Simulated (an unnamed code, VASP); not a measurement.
**CaCd3F8: VASP beside the unnamed code**

The input INCAR:

```
  ALGO = Normal
  EDIFF = 1E-6
  ENCUT = 520
  GGA = PE
  ISIF = 2
  ISMEAR = -1
  LASPH = True
  LCHARG = False
  LREAL = False
  LWAVE = False
  NBANDS = 63
  NELM = 80
  PREC = Accurate
  SIGMA = 0.02
```

File KPOINTS:

```
k-points
0
Gamma
  4 4 6
```

File POSCAR:

```
CaCd3F8
1.0
    3.8216128149     -5.4017732430      0.0000000000
    3.8216128149      5.4017732430      0.0000000000
    0.0000000000      0.0000000000      3.8174105470
Cd F Ca
3 8 1
Direct
    0.0000000000      0.5000000000      0.0000000000
    0.0000000000      0.0000000000      0.5000000000
    0.5000000000      0.0000000000      0.0000000000
    0.3743196844      0.1240038031      0.5000000000
    0.1240038031      0.3743196844      0.5000000000
    0.8751527587      0.1248472413      0.0000000000
    0.6256371360      0.3743628640      0.0000000000
    0.3743628640      0.6256371360      0.0000000000
    0.1248472413      0.8751527587      0.0000000000
    0.8759961969      0.6256803156      0.5000000000
    0.6256803156      0.8759961969      0.5000000000
    0.5000000000      0.5000000000      0.5000000000
```

Input for the unnamed code:

```yaml
crystal:
  lattice:
    - [3.8216128149, -5.401773243, 0.0]
    - [3.8216128149, 5.401773243, 0.0]
    - [0.0, 0.0, 3.817410547]
  atoms:
    - { symbol: Cd, position: [0.0, 0.5, 0.0] }
    - { symbol: F, position: [0.3743196844, 0.1240038031, 0.5] }
    - { symbol: F, position: [0.1240038031, 0.3743196844, 0.5] }
    - { symbol: Ca, position: [0.5, 0.5, 0.5] }
    - { symbol: F, position: [0.8751527587, 0.1248472413, 0.0] }
    - { symbol: F, position: [0.625637136, 0.374362864, 0.0] }
    - { symbol: Cd, position: [0.0, 0.0, 0.5] }
    - { symbol: F, position: [0.374362864, 0.625637136, 0.0] }
    - { symbol: F, position: [0.1248472413, 0.8751527587, 0.0] }
    - { symbol: Cd, position: [0.5, 0.0, 0.0] }
    - { symbol: F, position: [0.8759961969, 0.6256803156, 0.5] }
    - { symbol: F, position: [0.6256803156, 0.8759961969, 0.5] }
kpoints:
  mp_grid: { grid: [4, 4, 6] }
  band_path:
    path:
      - [[0.0, 0.0, 0.0], [-0.5, 0.5, -1.283426989102e-18], [-0.3751297794886, 0.6248702205114, -1.283426989102e-18]]
      - [[0.3751297794886, 0.3751297794886, 2.672074191957e-35], [0.0, 0.0, 0.0], [-1.369854556957e-34, 1.369854556957e-34, 0.5], [0.3751297794886, 0.3751297794886, 0.5]]
      - [[-0.3751297794886, 0.6248702205114, 0.5], [-0.5, 0.5, 0.5], [-0.5, 0.5, -1.283426989102e-18]]
      - [[0.0, 0.0, 0.0], [-2.028022162056e-17, 0.5, -6.417134945509e-19], [-1.899533711882e-17, 0.5, 0.5], [-1.369854556957e-34, 1.369854556957e-34, 0.5], [-0.5, 0.5, 0.5]]
    npoints: 10
hamiltonian:
  xc: pbe
scf:
  occupations: { method: fermi_dirac, width: 0.02 }
  n_extra_bands: 7
output:
  forces: true
  stress: true
  eigenvalues: true
```

Alike in both runs: task single point; functional PBE; k mesh 4 × 4 × 6; occupations fermi-dirac, width 0.02 eV; no spin polarisation.

|  | VASP | unnamed code |
| --- | --- | --- |
| version | VASP 6.6.1 | unnamed code |
| potentials or method | VASP PAW PBE potentials, release 64 (Cd, F, Ca_sv) | plane waves, PAW |
| plane-wave cutoff (eV) | 520 | 420 |
| valence electrons in the cell | 102 | 126 |

VASP gave:

| Item | Value |
| --- | --- |
| gap on the k mesh at the Fermi level (eV) | 3.64 |
| pressure (GPa) | 5.5 |
| rms of the force components (eV/Å) | 0.039 |

Task: What did the unnamed code give for the same quantities?

Result: gap on the k mesh at the Fermi level (eV): 3.67; pressure (GPa): 4.9; rms of the force components (eV/Å): 0.033.

With one functional, cell and mesh, what is left measures potentials, basis and numerics. VASP's potentials hold 102 valence electrons a cell and the unnamed code's 126, so a difference there can come from the potentials and not from the codes.

How long it took:

|  | VASP | unnamed code |
| --- | --- | --- |
| wall time | not given | 18 s |
| run on | 1 core | 2 threads |
| processor | Intel Xeon Platinum 8488C (Sapphire Rapids) | AMD EPYC 7R13 (Zen 3) |
| GPUs | none | 1 NVIDIA H100 GPU |
| launch command | `mpirun -np 1 vasp_std > vasp.out` | not recorded |

Each time is that of a single run on a host shared with other jobs, which can slow it. A time includes anything else that the run computed. The unnamed code was a development build.
